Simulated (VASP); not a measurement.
# PtS2 in VASP: further runs, part 2 of 2

VASP 6.6.1.

## (4) Single point, PBE+D3(BJ)

This run uses another cell than the first one.

File INCAR:

```
SYSTEM = PtS2
  PREC = Accurate
  ENCUT = 400
  EDIFF = 1E-6
  ISMEAR = 0
  SIGMA = 0.1
  LREAL = .False.
  LASPH = .True.
  NELM = 120
  ALGO = Normal
  ISIF = 2
  LWAVE = .False.
  LCHARG = .False.
  LDIPOL = .True.
  IDIPOL = 3
  DIPOL = 0.5 0.5 0.500
  GGA = PE
  IVDW = 12
  NBANDS = 18
  GGA_COMPAT = .False.
  NELMDL = -8
```

File KPOINTS:

```
regular mesh
0
Gamma
  15 15 1
  0 0 0
```

File POSCAR:

```
PtS2
1.0
    3.3710000000      0.0000000000      0.0000000000
   -1.6855000000      2.9193716362      0.0000000000
    0.0000000000      0.0000000000     32.0000000000
Pt S
1 2
Direct
    0.0000000000      0.0000000000      0.5000000000
    0.3333333333      0.6666666667      0.5471718750
    0.3333333333      0.6666666667      0.4528281250
```

Potentials or basis: VASP PAW PBE potentials, release 64 (Pt, S).

Started as:

```bash
cat potpaw_PBE.64/Pt/POTCAR potpaw_PBE.64/S/POTCAR > POTCAR
mpirun -np 1 vasp_std > vasp.out
```

OUTCAR:

```text
SYSTEM = PtS2
   PREC = Accurate
   ENCUT = 400
   EDIFF = 1E-6
   ISMEAR = 0
   LREAL = .False.
   LASPH = .True.
   NELM = 120
   ISIF = 2
   GGA = PE
   IVDW = 12
   NELMDL = -8
 IVDW          = 12

 ion  position               nearest neighbor table
   1  0.000  0.000  0.500-   2 2.46   3 2.46   2 2.46   3 2.46   2 2.46   3 2.46
   2  0.333  0.667  0.547-   1 2.46   1 2.46   1 2.46
   3  0.333  0.667  0.453-   1 2.46   1 2.46   1 2.46

  LATTYP: Found a hexagonal cell.
 ALAT       =     3.3710000000
 C/A-ratio  =     9.4927321270

  Lattice vectors:

 A1 = (   3.3710000000,   0.0000000000,   0.0000000000)
 A2 = (  -1.6855000000,   2.9193716362,   0.0000000000)
 A3 = (   0.0000000000,   0.0000000000,  32.0000000000)

Analysis of symmetry for initial positions (statically):
=====================================================================
 Subroutine PRICEL returns:
 Original cell was already a primitive cell.

 Routine SETGRP: Setting up the symmetry group for a
 hexagonal supercell.

 Subroutine GETGRP returns: Found 12 space group operations
 (whereof 12 operations were pure point group operations)
 out of a pool of 24 trial point group operations.

The static configuration has the point symmetry D_3h.

Analysis of symmetry for dynamics (positions and initial velocities):
=====================================================================
 Subroutine PRICEL returns:
 Original cell was already a primitive cell.

 Routine SETGRP: Setting up the symmetry group for a
 hexagonal supercell.

 Subroutine GETGRP returns: Found 12 space group operations
 (whereof 12 operations were pure point group operations)
 out of a pool of 24 trial point group operations.

The dynamic configuration has the point symmetry D_3h.

 Subroutine INISYM returns: Found 12 space group operations
 (whereof 12 operations are pure point group operations),
 and found     1 'primitive' translations

----------------------------------------------------------------------------------------

                                     Primitive cell

  volume of cell :     314.9185

  direct lattice vectors                    reciprocal lattice vectors
     3.371000000  0.000000000  0.000000000     0.296647879  0.171269733  0.000000000
    -1.685500000  2.919371636  0.000000000     0.000000000  0.342539466  0.000000000
     0.000000000  0.000000000 32.000000000     0.000000000  0.000000000  0.031250000

  length of vectors
     3.371000000  3.371000000 32.000000000     0.342539466  0.342539466  0.031250000

  position of ions in fractional coordinates (direct lattice)
     0.000000000  0.000000000  0.500000000
     0.333333333  0.666666667  0.547171875
     0.333333333  0.666666667  0.452828125

  ion indices of the primitive-cell ions
   primitive index   ion index
                 1           1
                 2           2
                 3           3

----------------------------------------------------------------------------------------

 KPOINTS: regular mesh

Automatic generation of k-mesh.
 Grid dimensions read from file:
[... 24 lines left out ...]
  0.133333  0.000000  0.000000      6.000000
  0.200000  0.000000  0.000000      6.000000
  0.266667  0.000000  0.000000      6.000000
  0.333333  0.000000  0.000000      6.000000
[... 16 lines left out ...]
  0.333333  0.200000  0.000000     12.000000
  0.400000  0.200000  0.000000      6.000000
 [... further k-points ...]
   k-points           NKPTS =     27   k-points in BZ     NKDIM =     27   number of bands    NBANDS=     18
   number of dos      NEDOS =    301   number of ions     NIONS =      3
   total plane-waves  NPLWV = 120960
   dimension x,y,z NGX =    24 NGY =   24 NGZ =  210
   dimension x,y,z NGXF=    48 NGYF=   48 NGZF=  420
   ions per type =               1   2
   NGX,Y,Z   is equivalent  to a cutoff of  11.84, 11.84, 10.91 a.u.
   NGXF,Y,Z  is equivalent  to a cutoff of  23.67, 23.67, 21.82 a.u.
 SYSTEM =  PtS2
   PREC   = accura    normal or accurate (medium, high low for compatibility)
   ISTART =      0    job   : 0-new  1-cont  2-samecut
   ICHARG =      2    charge: 1-file 2-atom 10-const
   ISPIN  =      1    spin polarized calculation?
   LNONCOLLINEAR =      F non collinear calculations
   LSORBIT =      F    spin-orbit coupling
   LASPH  =      T    aspherical Exc in radial PAW
   ENCUT  =  400.0 eV  29.40 Ry    5.42 a.u.   5.50  5.50 52.18*2*pi/ulx,y,z
   NELM   =    120;   NELMIN=  2; NELMDL= -8     # of ELM steps
   EDIFF  = 0.1E-05   stopping-criterion for ELM
   LREAL  =      F    real-space projection
   EDIFFG = 0.1E-04   stopping-criterion for IOM
   NSW    =      0    number of steps for IOM
   IBRION =     -1    ionic relax: 0-MD 1-quasi-New 2-CG
   NFREE  =      0    steps in history (QN), initial steepest desc. (CG)
   ISIF   =      2    stress and relaxation
   ISYM   =      2    0-nonsym 1-usesym 2-fastsym
   POTIM  = 0.5000    time-step for ionic-motion
   TEBEG  =    0.0;   TEEND  =   0.0 temperature during run
   PSTRESS=    0.0 pullay stress
   NELECT =      22.0000    total number of electrons
   NUPDOWN=      -1.0000    fix difference up-down
   EMIN   =  10.00;   EMAX   =-10.00  energy-range for DOS
   EFERMI =   0.00;   METHOD = LEGACY
   ISMEAR =     0;   SIGMA  =   0.10  broadening in eV -4-tet -1-fermi 0-gaus
   EFERMI_NEDOS =   21; number of points for ismear=-14 and -15
   IALGO  =     38    algorithm
   IMIX   =      4    mixing-type and parameters
     AMIX     =   0.40;   BMIX     =  1.00
     AMIX_MAG =   1.60;   BMIX_MAG =  1.00
  volume/ion in A,a.u.               =     104.97       708.39
  Fermi-wavevector in a.u.,A,eV,Ry     =   0.674243  1.274134  6.185255  0.454603
  Thomas-Fermi vector in A             =   1.750903
   LORBIT       =      0    0 simple, 1 ext, 2 COOP (PROOUT), +10 PAW based schemes
   GGA     = PE    functional components
   LHFCALC =     F    Hartree Fock is set to
   AEXX    =    0.0000 exact exchange contribution
   IVDW    =    12    specifies the selected vdW correction
   LEPSILON=     F    determine dielectric tensor
   LRPA    =     F    only Hartree local field effects (RPA)
 non-spin polarized calculation
 Gauss-broadening in eV      SIGMA  =   0.10
  energy-cutoff  :      400.00
  volume of cell :      314.92
 maximum number of plane-waves:      5841
 NGX is ok and might be reduce to    24
   NGX = 11   NGY = 11   NGZ =105

 number of electron      21.9999997 magnetization

 dipolmoment           0.000000      0.000000      0.000000 electrons x Angstroem

 Free energy of the ion-electron system (eV)
  ---------------------------------------------------
  ext. energy  EPLUGINS =         0.00000000
  ---------------------------------------------------
  free energy    TOTEN  =       -13.58358966 eV

  energy without entropy =      -13.57487526  energy(sigma->0) =      -13.57923246

 E-fermi :  -3.1416     XC(G=0):  -2.3222

 val. band max:       -3.1524606537   @ k =   0.1333   0.0000   0.0000
 cond. band min:      -3.1351948937   @ k =   0.2000   0.2000   0.0000
 fundamental gap:      0.0172657599
 Fermi energy:        -3.1416493127

 k-point     1 :       0.0000    0.0000    0.0000
  band No.  band energies     occupation
      1     -18.0711      2.00000
      2     -16.5651      2.00000
      3      -9.8198      2.00000
      4      -8.0212      2.00000
      5      -8.0212      2.00000
      6      -7.4897      2.00000
[... 481 lines left out ...]
      5      -8.4113      2.00000
      6      -7.5963      2.00000
[... 10 lines left out ...]
     17       5.0175      0.00000
     18       5.2422      0.00000

 [... further k-points ...]

------------------------ aborting loop because EDIFF is reached ----------------------------------------

 vacuum level on the upper side and lower side of the slab       (xc-potential included)        -0.007        -0.007

 Edisp (eV)   -0.86728

 E8    (eV) :    -0.3719

  FORCE on cell =-STRESS in cart. coord.  units (eV):
  Direction    XX          YY          ZZ          XY          YZ          ZX
  --------------------------------------------------------------------------------------
  -------------------------------------------------------------------------------------
  Total      -0.63629    -0.63629    -2.06127     0.00000     0.00000     0.00000
  in kB      -3.23719    -3.23719   -10.48692     0.00000     0.00000     0.00000
  external pressure =       -5.65 kB  Pullay stress =        0.00 kB

 VOLUME and BASIS-vectors are now :
 -----------------------------------------------------------------------------
  energy-cutoff  :      400.00
  volume of cell :      314.92
      direct lattice vectors                 reciprocal lattice vectors
     3.371000000  0.000000000  0.000000000     0.296647879  0.171269733  0.000000000
    -1.685500000  2.919371636  0.000000000     0.000000000  0.342539466  0.000000000
     0.000000000  0.000000000 32.000000000     0.000000000  0.000000000  0.031250000

 POSITION                                       TOTAL-FORCE (eV/Angst)
 -----------------------------------------------------------------------------------
      0.00000      0.00000     16.00000        -0.000000      0.000000     -0.000000
     -0.00000      1.94625     17.50950         0.000000     -0.000000     -0.676477
     -0.00000      1.94625     14.49050         0.000000     -0.000000      0.676477
 -----------------------------------------------------------------------------------
    total drift:                                0.000000     -0.000000     -0.000000

  FREE ENERGIE OF THE ION-ELECTRON SYSTEM (eV)
  ---------------------------------------------------
  free  energy   TOTEN  =       -14.4508739518 eV

  energy  without entropy=      -14.4421595604  energy(sigma->0) =      -14.44651676

 vacuum level on the upper side and lower side of the slab         2.117         2.117
```

OSZICAR:

```text
N       E                     dE             d eps       ncg     rms          rms(c)
DAV:   1     0.162636300775E+03    0.16264E+03   -0.60754E+03   972   0.698E+02
DAV:   2     0.357333810149E+01   -0.15906E+03   -0.14846E+03  1626   0.149E+02
DAV:   3    -0.142886930139E+02   -0.17862E+02   -0.17654E+02  1188   0.640E+01
DAV:   4    -0.146469326852E+02   -0.35824E+00   -0.35743E+00  1326   0.107E+01
DAV:   5    -0.146541922731E+02   -0.72596E-02   -0.72567E-02  1314   0.152E+00
DAV:   6    -0.146545109734E+02   -0.31870E-03   -0.31869E-03  1442   0.299E-01
DAV:   7    -0.146545185411E+02   -0.75677E-05   -0.75677E-05  1342   0.367E-02
DAV:   8    -0.146545189650E+02   -0.42385E-06   -0.42395E-06  1244   0.746E-03    0.178E+01
DAV:   9    -0.140546270612E+02    0.59989E+00   -0.67369E+00  1174   0.226E+01    0.135E+01
DAV:  10    -0.137356579956E+02    0.31897E+00   -0.33098E+00  1088   0.175E+01    0.503E+00
DAV:  11    -0.135879460002E+02    0.14771E+00   -0.33463E-01  1118   0.515E+00    0.722E-01
DAV:  12    -0.135832683300E+02    0.46777E-02   -0.39763E-02  1270   0.146E+00    0.252E-01
DAV:  13    -0.135835412448E+02   -0.27291E-03   -0.24954E-03  1144   0.328E-01    0.194E-01
DAV:  14    -0.135836228946E+02   -0.81650E-04   -0.41877E-04  1226   0.179E-01    0.113E-01
DAV:  15    -0.135835990207E+02    0.23874E-04   -0.12979E-04  1156   0.943E-02    0.727E-02
DAV:  16    -0.135835899930E+02    0.90277E-05   -0.35277E-05  1270   0.415E-02    0.356E-02
DAV:  17    -0.135835896551E+02    0.33789E-06   -0.61407E-06  1216   0.116E-02
   1 F= -.14450874E+02 E0= -.14446517E+02  d E =-.871439E-02
```

Run time: 1.7 min. Hardware: 1 thread of Intel Xeon 8481C, shared host; peak memory 0.39 GiB.

Results:

* Free energy: -14.4509 eV
* Largest force: 0.676 eV/Å
* Band gap on the k mesh: zero (bands 11 and 12 overlap by 0.79 eV)
* Dispersion energy per atom: -0.289 eV

Forces on the atoms (eV/Å):
```
Pt   0.000  0.000  0.000
S    0.000  0.000 -0.676
S    0.000  0.000  0.676
```

Levels at points of the mesh, in eV from the Fermi level:
```csv
k point,band 7,band 8,band 9,band 10,band 11,band 12,band 13,band 14,band 15,band 16
"(0.00, 0.00, 0.00)",-4.35,-2.67,-2.20,0.48,0.48,0.75,0.75,3.52,4.84,4.93
```

Caveat: spin-orbit coupling is left out, which moves the levels of the heavy elements.

## (5) The runs side by side

```csv
cell,gap on the mesh (eV),largest force (eV/Å)
"a = 3.600, b = 3.600, c = 32.000 Å, angles 90.0, 90.0, 120.0°, 3 atoms, atomic positions A",none,0.50
"a = 3.371, b = 3.371, c = 32.000 Å, angles 90.0, 90.0, 120.0°, 3 atoms, atomic positions A",none,1.24
"a = 3.371, b = 3.371, c = 32.000 Å, angles 90.0, 90.0, 120.0°, 3 atoms, atomic positions B",none,0.68
```

Alike in all rows: task single point; level PBE+D3(BJ); potentials or basis VASP PAW PBE potentials, release 64 (Pt, S); no spin polarisation; k mesh 15 × 15 × 1; cutoff (eV) 400; smearing gaussian 0.1 eV.

Caveats: spin-orbit coupling is left out, which moves the levels of the heavy elements.

Absolute energies hang on the potentials; compare differences alone.

The gap in the log of VASP goes by the Fermi energy; the results here count the filled bands.